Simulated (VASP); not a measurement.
Input of a VASP 6.6.1 run:

The input INCAR:

```
PREC     = Accurate       # precision mode
ENCUT    = 520            # plane-wave cutoff, eV
EDIFF    = 1E-6           # SCF threshold, eV
ISMEAR   = 0              # smearing method
SIGMA    = 0.1            # smearing width, eV
LREAL    = False          # projectors in reciprocal space
LASPH    = True           # aspherical terms in the spheres
NELM     = 100            # most SCF steps
ALGO     = Normal         # electronic algorithm
ISIF     = 2              # what is computed and relaxed
LWAVE    = False          # write WAVECAR
LCHARG   = False          # write CHGCAR
GGA      = PE             # functional
NBANDS   = 24             # bands
```

File KPOINTS:

```
regular mesh
0
Gamma
  6 6 2
```

The input POSCAR:

```
Ba2TeAs
1.0
    5.8601753585      0.0000000033      0.0000000000
   -2.9300876821      5.0750607295      0.0000000000
    0.0000000000      0.0000000000      6.8236923572
Ba Te As
2 1 1
Direct
    0.0000000000      0.0000000000      0.4524847899
    0.3333333333      0.6666666667      0.9527900554
    0.3333333333      0.6666666667      0.4525542071
    0.0000000000      0.0000000000     -0.0469717524
```

Potentials or basis: VASP PAW PBE potentials, release 64 (Ba_sv, Te, As).

Command:

```console
$ cat potpaw_PBE.64/Ba_sv/POTCAR potpaw_PBE.64/Te/POTCAR potpaw_PBE.64/As/POTCAR > POTCAR
$ mpirun -np 1 vasp_std > vasp.out
```

Task: What does it give for the pressure?

Result: 0.1 GPa.

Task: Predict the band gap on the k mesh.

Result: Zero (an odd number of electrons rules out a gap without spin polarisation).

Stress tensor (GPa, compression positive):
```
0.08 0.00 0.00
0.00 0.08 0.00
0.00 0.00 0.16
```

Caveat: the k points lie up to 0.46 Å⁻¹ apart, too coarse for converged energies and pressures of a metal; spin-orbit coupling is left out, which moves the levels of the heavy elements.

The PBE single point behind this (4 atoms in its input) took 89 s of wall time on one MPI rank of Intel Xeon Platinum 8259CL (Skylake/Cascade Lake). The host was shared with other jobs, which can slow a run.
